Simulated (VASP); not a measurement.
Input of a VASP 6.6.1 run:

File INCAR:

```
ALGO = Normal
EDIFF = 1E-6
ENCUT = 500
GGA = PE
GGA_COMPAT = F
ISIF = 2
ISMEAR = -1
LASPH = T
LCHARG = T
LELF = T
LREAL = F
LVHAR = T
LWAVE = F
NBANDS = 14
NELM = 120
PREC = Accurate
SIGMA = 0.06122561905347299
```

File KPOINTS:

```
k-points
0
Gamma
  8 8 8
```

POSCAR

```
I
1.0
    0.0000000000      3.9789258252      3.9789258252
    3.9789258252      0.0000000000      3.9789258252
    3.9789258252      3.9789258252      0.0000000000
I
2
Direct
    0.0000000000      0.0000000000      0.0000000000
    0.2500000000      0.2500000000      0.2500000000
```

Potentials or basis: VASP PAW PBE potentials, release 64 (I).

The run is started by

```console
$ cat potpaw_PBE.64/I/POTCAR > POTCAR
$ mpirun -np 1 vasp_std > vasp.out
```

(1) What does it give for the band gap on the k mesh?

(2) Estimate the pressure.

Results:

(1) zero (bands 7 and 8 overlap by 1.07 eV).

(2) -0.4 GPa.

Caveat: spin-orbit coupling is left out, which moves the levels of the heavy elements.

The PBE single point behind this (2 atoms in its input) took 41 s on one MPI rank of Intel Xeon 8481C. The host was shared, so the time is rough.
